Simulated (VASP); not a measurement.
# HfB in VASP: settings compared

Aim: see how the results for HfB move with the level of theory and the settings. Levels: B3LYP, PBE, PBEsol, RPBE, r2SCAN. Tasks: relaxation of cell and atoms, single point.

All numbers are computed with VASP 6.6.1; they aren't measurements. Logs are shortened: lines on timing, memory, paths and dates and some standing lists are left out, and cuts for length are marked.

## 1. The cell of the first run

It takes space group Fm-3m (No. 225, cubic). The conventional cell has a = 4.620 Å, b = 4.620 Å, c = 4.620 Å, α = 90.00°, β = 90.00°, γ = 90.00°. Hf (site symmetry m-3m) has 6 B at 2.31 Å within 3.1 Å. B (site symmetry m-3m) has 6 Hf at 2.31 Å within 3.1 Å.

## 2. Relaxation of cell and atoms, B3LYP

POSCAR

```
HfB
1.0
    0.0000000000      2.3100000000      2.3100000000
    2.3100000000      0.0000000000      2.3100000000
    2.3100000000      2.3100000000      0.0000000000
Hf B
1 1
Direct
    0.5000000000      0.5000000000      0.5000000000
    0.0000000000      0.0000000000      0.0000000000
```

INCAR.step1

```
PREC = Accurate
ENCUT = 600
EDIFF = 1E-5
ISMEAR = -1
SIGMA = 0.05
LREAL = F
LASPH = T
NELM = 80
ALGO = Normal
LWAVE = T
LCHARG = F
GGA = PE
NBANDS = 14
```

INCAR.step2

```
PREC = Accurate
ENCUT = 600
EDIFF = 1E-6
ISMEAR = -1
SIGMA = 0.05
LREAL = F
LASPH = T
NELM = 80
ALGO = Normal
ISIF = 3
LWAVE = F
LCHARG = F
GGA = B3
LHFCALC = T
AEXX = 0.2
AGGAX = 0.72
AGGAC = 0.81
ALDAC = 0.19
PRECFOCK = Normal
IBRION = 2
NSW = 60
EDIFFG = -0.01
ISTART = 1
```

KPOINTS

```
regular mesh
0
Gamma
  5 5 5
```

Potentials or basis: VASP PAW PBE potentials, release 64 (Hf_pv, B).

Launch:

```console
$ cat potpaw_PBE.64/Hf_pv/POTCAR potpaw_PBE.64/B/POTCAR > POTCAR
$ cp INCAR.step1 INCAR
$ mpirun -np 1 vasp_std > vasp.out
$ cp INCAR.step2 INCAR
$ mpirun -np 1 vasp_std > vasp.out
```

OUTCAR:

```text
PREC = Accurate
   ENCUT = 600
   EDIFF = 1E-6
   ISMEAR = -1
   LREAL = F
   LASPH = T
   NELM = 80
   ISIF = 3
   GGA = B3
   LHFCALC = T
   AEXX = 0.2
   PRECFOCK = Normal
   IBRION = 2
   NSW = 60
   EDIFFG = -0.01
   ISTART = 1

 ion  position               nearest neighbor table
   1  0.500  0.500  0.500-   2 2.31   2 2.31   2 2.31   2 2.31   2 2.31   2 2.31
   2  0.000  0.000  0.000-   1 2.31   1 2.31   1 2.31   1 2.31   1 2.31   1 2.31

  LATTYP: Found a face centered cubic cell.
 ALAT       =     4.6200000000

  Lattice vectors:

 A1 = (   0.0000000000,   2.3100000000,   2.3100000000)
 A2 = (   2.3100000000,   0.0000000000,   2.3100000000)
 A3 = (   2.3100000000,   2.3100000000,   0.0000000000)

Analysis of symmetry for initial positions (statically):
=====================================================================
 Subroutine PRICEL returns:
 Original cell was already a primitive cell.

 Routine SETGRP: Setting up the symmetry group for a
 face centered cubic supercell.

 Subroutine GETGRP returns: Found 48 space group operations
 (whereof 48 operations were pure point group operations)
 out of a pool of 48 trial point group operations.

The static configuration has the point symmetry O_h .

Analysis of symmetry for dynamics (positions and initial velocities):
=====================================================================
 Subroutine PRICEL returns:
 Original cell was already a primitive cell.

 Routine SETGRP: Setting up the symmetry group for a
 face centered cubic supercell.

 Subroutine GETGRP returns: Found 48 space group operations
 (whereof 48 operations were pure point group operations)
 out of a pool of 48 trial point group operations.

The dynamic configuration has the point symmetry O_h .

 Subroutine INISYM returns: Found 48 space group operations
 (whereof 48 operations are pure point group operations),
 and found     1 'primitive' translations

----------------------------------------------------------------------------------------

                                     Primitive cell

  volume of cell :      24.6528

  direct lattice vectors                    reciprocal lattice vectors
     0.000000000  2.310000000  2.310000000    -0.216450216  0.216450216  0.216450216
     2.310000000  0.000000000  2.310000000     0.216450216 -0.216450216  0.216450216
     2.310000000  2.310000000  0.000000000     0.216450216  0.216450216 -0.216450216

  length of vectors
     3.266833329  3.266833329  3.266833329     0.374902772  0.374902772  0.374902772

  position of ions in fractional coordinates (direct lattice)
     0.500000000  0.500000000  0.500000000
     0.000000000  0.000000000  0.000000000

  ion indices of the primitive-cell ions
   primitive index   ion index
                 1           1
                 2           2

----------------------------------------------------------------------------------------

 KPOINTS: regular mesh

Automatic generation of k-mesh.
 Grid dimensions read from file:
 generate k-points for:    5    5    5

 Generating k-lattice:

  Cartesian coordinates                     Fractional coordinates (reciprocal lattice)
    -0.043290043  0.043290043  0.043290043     0.200000000  0.000000000  0.000000000
     0.043290043 -0.043290043  0.043290043     0.000000000  0.200000000  0.000000000
     0.043290043  0.043290043 -0.043290043     0.000000000  0.000000000  0.200000000

  Length of vectors
     0.074980554  0.074980554  0.074980554

  Shift w.r.t. Gamma in fractional coordinates (k-lattice)
     0.000000000  0.000000000  0.000000000

 Subroutine IBZKPT returns following result:
 ===========================================

 Found     10 irreducible k-points:

 Following reciprocal coordinates:
            Coordinates               Weight
  0.000000  0.000000  0.000000      1.000000
  0.200000  0.000000  0.000000      8.000000
  0.400000  0.000000  0.000000      8.000000
  0.200000  0.200000  0.000000      6.000000
  0.400000  0.200000  0.000000     24.000000
 -0.400000  0.200000  0.000000     24.000000
 -0.200000  0.200000  0.000000     12.000000
  0.400000  0.400000  0.000000      6.000000
 -0.400000  0.400000  0.000000     12.000000
 -0.400000  0.400000  0.200000     24.000000
   k-points           NKPTS =     10   k-points in BZ     NKDIM =    125   number of bands    NBANDS=     10
   number of dos      NEDOS =    301   number of ions     NIONS =      2
   total plane-waves  NPLWV =  21952
   dimension x,y,z NGX =    28 NGY =   28 NGZ =   28
   dimension x,y,z NGXF=    56 NGYF=   56 NGZF=   56
   ions per type =               1   1
   NGX,Y,Z   is equivalent  to a cutoff of  14.25, 14.25, 14.25 a.u.
   NGXF,Y,Z  is equivalent  to a cutoff of  28.50, 28.50, 28.50 a.u.
 SYSTEM =  unknown system
   PREC   = accura    normal or accurate (medium, high low for compatibility)
   ISTART =      1    job   : 0-new  1-cont  2-samecut
   ICHARG =      0    charge: 1-file 2-atom 10-const
   ISPIN  =      1    spin polarized calculation?
   LNONCOLLINEAR =      F non collinear calculations
   LSORBIT =      F    spin-orbit coupling
   LASPH  =      T    aspherical Exc in radial PAW
   ENCUT  =  600.0 eV  44.10 Ry    6.64 a.u.   6.52  6.52  6.52*2*pi/ulx,y,z
   NELM   =     80;   NELMIN=  2; NELMDL=  0     # of ELM steps
   EDIFF  = 0.1E-05   stopping-criterion for ELM
   LREAL  =      F    real-space projection
   EDIFFG = -.1E-01   stopping-criterion for IOM
   NSW    =     60    number of steps for IOM
   IBRION =      2    ionic relax: 0-MD 1-quasi-New 2-CG
   NFREE  =      1    steps in history (QN), initial steepest desc. (CG)
   ISIF   =      3    stress and relaxation
   ISYM   =      3    0-nonsym 1-usesym 2-fastsym
   POTIM  = 0.5000    time-step for ionic-motion
   TEBEG  =    0.0;   TEEND  =   0.0 temperature during run
   PSTRESS=    0.0 pullay stress
   NELECT =      13.0000    total number of electrons
   NUPDOWN=      -1.0000    fix difference up-down
   EMIN   =  10.00;   EMAX   =-10.00  energy-range for DOS
   EFERMI =   0.00;   METHOD = LEGACY
   ISMEAR =    -1;   SIGMA  =   0.05  broadening in eV -4-tet -1-fermi 0-gaus
   EFERMI_NEDOS =   21; number of points for ismear=-14 and -15
   IALGO  =     38    algorithm
   IMIX   =      1    mixing-type and parameters
     AMIX     =   0.40;   BMIX     =  1.00
     AMIX_MAG =   1.60;   BMIX_MAG =  1.00
  volume/ion in A,a.u.               =      12.33        83.18
  Fermi-wavevector in a.u.,A,eV,Ry     =   1.322617  2.499383 23.800871  1.749315
  Thomas-Fermi vector in A             =   2.452285
   LORBIT       =      0    0 simple, 1 ext, 2 COOP (PROOUT), +10 PAW based schemes
   GGA     = B3    functional components
   LHFCALC =     T    Hartree Fock is set to
   PRECFOCK=normal    Normal, Fast or Accurate (Low or Medium for compatibility)
   ENCUT4O =  -1.0   cutoff for four orbital integrals eV
   NKREDX  =     1    reduce k-point grid by
   NKREDY  =     1    reduce k-point grid by
   NKREDZ  =     1    reduce k-point grid by
   AEXX    =    0.2000 exact exchange contribution
   HFSCREEN=    0.0000 screening length (either q_TF or 0.3 A-1)
   HFSCREENC=   0.0000 screening length for correlation (either q_TF or 0.3 A-1)
   ENCUTFOCK=  -1.0 apply spherical cutoff to Coloumb kernel
   IVDW    =     0    specifies the selected vdW correction
   LEPSILON=     F    determine dielectric tensor
   LRPA    =     F    only Hartree local field effects (RPA)
 conjugate gradient relaxation of ions
 non-spin polarized calculation
  energy-cutoff  :      600.00
  volume of cell :       24.65
 maximum number of plane-waves:       869
 NGX is ok and might be reduce to    28
  NGX = 20; NGY = 20; NGZ = 20

--------------------------------------- Ionic step        1  -------------------------------------------

 number of electron      13.0000000 magnetization

 Free energy of the ion-electron system (eV)
  ---------------------------------------------------
  ext. energy  EPLUGINS =         0.00000000
  ---------------------------------------------------
  free energy    TOTEN  =       -18.16487058 eV

  energy without entropy =      -18.15171166  energy(sigma->0) =      -18.15829112

------------------------ aborting loop because EDIFF is reached ----------------------------------------

  FORCE on cell =-STRESS in cart. coord.  units (eV):
  Direction    XX          YY          ZZ          XY          YZ          ZX
  --------------------------------------------------------------------------------------
  -------------------------------------------------------------------------------------
  Total        5.3970775      5.3970775      5.3970775     -0.0000000     -0.0000000      0.0000000
  in kB      350.7545417    350.7545417    350.7545417     -0.0000000     -0.0000000      0.0000000
  external PRESSURE =     350.7545417 kB  Pullay stress =       0.0000000 kB
[... 89 lines left out ...]
  FREE ENERGIE OF THE ION-ELECTRON SYSTEM (eV)
  ---------------------------------------------------
  free  energy   TOTEN  =       -18.5535083789 eV

  energy  without entropy=      -18.5403490545  energy(sigma->0) =      -18.54692872

[... ionic steps 4 to 15 ...]

--------------------------------------- Ionic step       16  -------------------------------------------

 number of electron      13.0000001 magnetization

------------------------ aborting loop because EDIFF is reached ----------------------------------------

  FORCE on cell =-STRESS in cart. coord.  units (eV):
  Direction    XX          YY          ZZ          XY          YZ          ZX
  --------------------------------------------------------------------------------------
  -------------------------------------------------------------------------------------
  Total        0.0500059      0.0500059      0.0500059     -0.0000000      0.0000000     -0.0000000
  in kB        2.7972811      2.7972811      2.7972811     -0.0000000      0.0000000     -0.0000000
  external PRESSURE =       2.7972811 kB  Pullay stress =       0.0000000 kB
[... 57 lines left out ...]
  energy  without entropy=      -18.5412337451  energy(sigma->0) =      -18.54781337

--------------------------------------- Ionic step       18  -------------------------------------------

 number of electron      13.0000001 magnetization

 Free energy of the ion-electron system (eV)
  ---------------------------------------------------
  ext. energy  EPLUGINS =         0.00000000
  ---------------------------------------------------
  free energy    TOTEN  =       -18.55440697 eV

  energy without entropy =      -18.54124771  energy(sigma->0) =      -18.54782734

 E-fermi :   4.5189     XC(G=0):  -9.2012

 val. band max:        3.8678398179   @ k =   0.2000   0.0000   0.0000
 cond. band min:       4.5314943662   @ k =   0.4000   0.2000   0.0000
 fundamental gap:      0.6636545483
 Fermi energy:         4.5189279897

 k-point     1 :       0.0000    0.0000    0.0000
  band No.  band energies     occupation
      1     -26.8817      2.00000
      2     -26.8817      2.00000
      3     -26.8817      2.00000
      4      -6.0827      2.00000
      5       7.0908      0.00000
      6       7.0908      0.00000
      7       7.0908      0.00000
      8       8.4968      0.00000
      9       8.4968      0.00000
     10       8.4968      0.00000
[... 144 lines left out ...]
  FREE ENERGIE OF THE ION-ELECTRON SYSTEM (eV)
  ---------------------------------------------------
  free  energy   TOTEN  =       -18.5544069660 eV

  energy  without entropy=      -18.5412477136  energy(sigma->0) =      -18.54782734

 reached required accuracy - stopping structural energy minimisation
```

It took 43 min on 1 thread of Intel Xeon Platinum 8488C (Sapphire Rapids), shared host; peak memory 0.17 GiB.

What came out:

- Free energy: -18.5544 eV
- Relaxed volume: 14.34 Å³/atom
- Relaxed cell: a = 3.436 Å, b = 3.436 Å, c = 3.436 Å, α = 60.00°, β = 60.00°, γ = 60.00°
- Space group after relaxing (to 0.1 Å): Fm-3m (No. 225)
- Energy gained by relaxing: 194.8 meV/atom
- Ionic steps: 18
- Pressure after relaxing: 0.0 GPa
- Band gap on the k mesh: zero (an odd number of electrons rules out a gap without spin polarisation)

Step by step:
```
step  energy change (eV)  largest force (eV/Å)  pressure (GPa)  volume (Å³)
   1              0.0000                0.0000           35.08        24.65
   2              0.2360                0.0000          -24.27        35.59
   3             -0.3886                0.0000           -1.34        28.90
   4             -0.3895                0.0000           -0.20        28.71
   5             -0.3895                0.0000            0.32        28.62
   6             -0.3895                0.0000            0.34        28.63
   7             -0.3895                0.0000            0.36        28.63
   8             -0.3895                0.0000            0.33        28.63
   9             -0.3895                0.0000            0.32        28.63
  10             -0.3895                0.0000            0.32        28.63
  11             -0.3895                0.0000            0.32        28.63
  12             -0.3895                0.0000            0.32        28.63
  13             -0.3895                0.0000            0.32        28.63
  14             -0.3895                0.0000            0.32        28.63
  15             -0.3895                0.0000            0.32        28.64
  16             -0.3895                0.0000            0.28        28.64
  17             -0.3895                0.0000            0.20        28.65
  18             -0.3895                0.0000            0.04        28.68
```

Final structure:
```xyz
2
Lattice="0.0000 2.4295 2.4295 2.4295 0.0000 2.4295 2.4295 2.4295 0.0000" Properties=species:S:1:pos:R:3 pbc="T T T"
Hf    2.4295    2.4295    2.4295
B     0.0000    0.0000    0.0000
```

Caveat: the k points lie up to 0.45 Å⁻¹ apart in the final cell, too coarse for converged energies and pressures of a metal; the volume moved by over 15 % at a fixed basis, so the end points are rough; the PAW data sets were made with another functional, which shifts forces and pressure a little; spin-orbit coupling is left out, which moves the levels of the heavy elements; an odd number of electrons without spin polarisation forces a metal; a magnetic or distorted state may lie lower.

## 3. Single point, PBE

INCAR

```
PREC = Accurate
ENCUT = 500
EDIFF = 1E-6
ISMEAR = 0
SIGMA = 0.02
LREAL = F
LASPH = T
NELM = 120
ALGO = Normal
ISIF = 2
LWAVE = F
LCHARG = F
GGA = PE
NBANDS = 14
GGA_COMPAT = F
```

KPOINTS

```
regular mesh
0
Gamma
  10 10 10
```

POSCAR is that of step 2.

Potentials or basis: VASP PAW PBE potentials, release 64 (Hf_pv, B).

Launch:

```console
$ cat potpaw_PBE.64/Hf_pv/POTCAR potpaw_PBE.64/B/POTCAR > POTCAR
$ mpirun -np 1 vasp_std > vasp.out
```

It took 7.9 s on 1 thread of Intel Xeon (Emerald Rapids), shared host; peak memory 0.15 GiB.

It converged, with:

| Quantity | Value |
| --- | --- |
| Free energy | -17.1427 eV |
| Pressure | 30.2 GPa |
| Band gap on the k mesh | zero (an odd number of electrons rules out a gap without spin polarisation) |

Levels at points of the mesh, in eV from the Fermi level:
```tsv
k point	band 5	band 6	band 7	band 8	band 9	band 10
(0.00, 0.00, 0.00)	2.23	2.23	2.23	3.97	3.97	3.97
(0.50, 0.00, 0.00)	-4.05	-1.35	-1.35	6.57	6.57	7.62
(0.50, 0.50, 0.00)	-1.07	-0.89	2.38	2.38	6.28	7.95
```

Caveat: the cell stands under pressure; spin-orbit coupling is left out, which moves the levels of the heavy elements; an odd number of electrons without spin polarisation forces a metal; a magnetic or distorted state may lie lower.

## 4. Single point, PBEsol

INCAR

```
PREC = Accurate ; ENCUT = 500
EDIFF = 1E-6 ; ISMEAR = -1
SIGMA = 0.05 ; LREAL = False
LASPH = True ; NELM = 120
ALGO = Normal ; ISIF = 2
LWAVE = False ; LCHARG = True
GGA = PS ; LELF = True
LVHAR = True ; NBANDS = 14
GGA_COMPAT = False
```

KPOINTS

```
Automatic mesh
0
Gamma
  10 10 10
```

POSCAR

```
HfB
1.0
    0.0462000000      2.3100000000      2.3100000000
    2.3100000000      0.0462000000      2.3100000000
    2.3562000000      2.3562000000      0.0000000000
Hf B
1 1
Direct
    0.5000000000      0.5000000000      0.5000000000
    0.0000000000      0.0000000000      0.0000000000
```

Launch:

```console
$ cat potpaw_PBE.64/Hf_pv/POTCAR potpaw_PBE.64/B/POTCAR > POTCAR
$ mpirun -np 1 vasp_std > vasp.out
```

Wall time 63 s (1 thread of Intel Xeon (Emerald Rapids), shared host); peak memory 0.18 GiB.

It converged, with:

- Free energy: -18.1987 eV
- Pressure: 24.5 GPa
- Band gap on the k mesh: zero (an odd number of electrons rules out a gap without spin polarisation)

Stress tensor (GPa, compression positive):
```
24.64 -1.78  0.00
-1.78 24.64  0.00
 0.00  0.00 24.28
```

Levels at points of the mesh, in eV from the Fermi level:
```tsv
k point	band 4	band 5	band 6	band 7	band 8	band 9	band 10	band 11
(0.00, 0.00, 0.00)	-9.56	1.86	2.13	2.48	3.85	3.99	4.18	4.22
(0.50, 0.00, 0.00)	-5.01	-3.86	-1.65	-1.33	6.40	6.69	7.83	8.34
(0.50, 0.50, 0.00)	-6.70	-1.14	-0.88	2.16	2.67	6.26	7.90	7.90
(0.00, 0.00, 0.50)	-5.06	-4.11	-1.40	-1.06	6.10	6.65	7.56	8.62
(0.50, 0.00, 0.50)	-6.69	-1.14	-0.89	2.41	2.41	6.21	7.81	7.88
```

Caveat: the cell stands under pressure; the PAW data sets were made with another functional, which shifts forces and pressure a little; spin-orbit coupling is left out, which moves the levels of the heavy elements; an odd number of electrons without spin polarisation forces a metal; a magnetic or distorted state may lie lower.

## 5. Single point, RPBE (atoms moved at random)

INCAR

```
PREC = Accurate
ENCUT = 500
EDIFF = 1E-6
ISMEAR = 0
SIGMA = 0.05
LREAL = False
LASPH = True
NELM = 120
ALGO = Normal
ISIF = 2
LWAVE = False
LCHARG = False
GGA = RP
NBANDS = 14
GGA_COMPAT = False
```

KPOINTS is that of step 4.

POSCAR

```
HfB
1.0
    0.0000000000      2.3100000000      2.3100000000
    2.3100000000      0.0000000000      2.3100000000
    2.3100000000      2.3100000000      0.0000000000
Hf B
1 1
Direct
    0.4893830000      0.5005500000      0.5238720000
   -0.0357640000     -0.0180140000      0.0487610000
```

Launch:

```console
$ cat potpaw_PBE.64/Hf_pv/POTCAR potpaw_PBE.64/B/POTCAR > POTCAR
$ mpirun -np 1 vasp_std > vasp.out
```

It took 1.9 min on 1 thread of Intel Xeon 8481C, shared host; peak memory 0.28 GiB.

The run converged. Its results:

- Free energy: -16.2760 eV
- Pressure: 34.9 GPa
- Largest force: 1.158 eV/Å
- Band gap on the k mesh: zero (an odd number of electrons rules out a gap without spin polarisation)

Forces on the atoms (eV/Å):
```
Hf   0.162 -0.007 -1.147
B   -0.162  0.007  1.147
```

Stress tensor (GPa, compression positive):
```
33.92  0.00  0.19
 0.00 33.86 -0.01
 0.19 -0.01 36.87
```

Levels at points of the mesh, in eV from the Fermi level:
```tsv
k point	band 3	band 4	band 5	band 6	band 7	band 8	band 9	band 10	band 11	band 12
(0.00, 0.00, 0.00)	-28.31	-9.60	2.02	2.02	2.24	3.27	4.12	4.20	4.33	5.01
(0.50, 0.00, 0.00)	-28.39	-5.04	-4.10	-1.36	-1.35	6.55	6.59	7.63	8.38	13.54
(0.00, 0.50, 0.00)	-28.39	-5.03	-4.11	-1.35	-1.33	6.54	6.58	7.63	8.35	13.46
(0.00, 0.00, 0.50)	-28.39	-5.04	-4.10	-1.36	-1.35	6.55	6.59	7.63	8.38	13.53
(0.50, 0.50, 0.50)	-28.39	-5.03	-4.11	-1.35	-1.33	6.54	6.58	7.63	8.36	13.47
(0.50, 0.50, 0.00)	-28.57	-6.76	-1.09	-0.90	2.37	2.37	6.29	7.94	7.94	9.32
(0.00, 0.50, 0.50)	-28.57	-6.76	-1.20	-0.93	2.33	2.51	6.33	7.95	7.96	9.47
(0.50, 0.00, 0.50)	-28.57	-6.76	-1.20	-0.93	2.33	2.51	6.33	7.95	7.96	9.48
```

Caveat: the cell differs from its parent crystal (atoms moved at random); the cell stands under pressure; the PAW data sets were made with another functional, which shifts forces and pressure a little; spin-orbit coupling is left out, which moves the levels of the heavy elements; an odd number of electrons without spin polarisation forces a metal; a magnetic or distorted state may lie lower.

[end of part 1 of 2]

The gap in the log of VASP goes by the Fermi energy; the results here count the filled bands.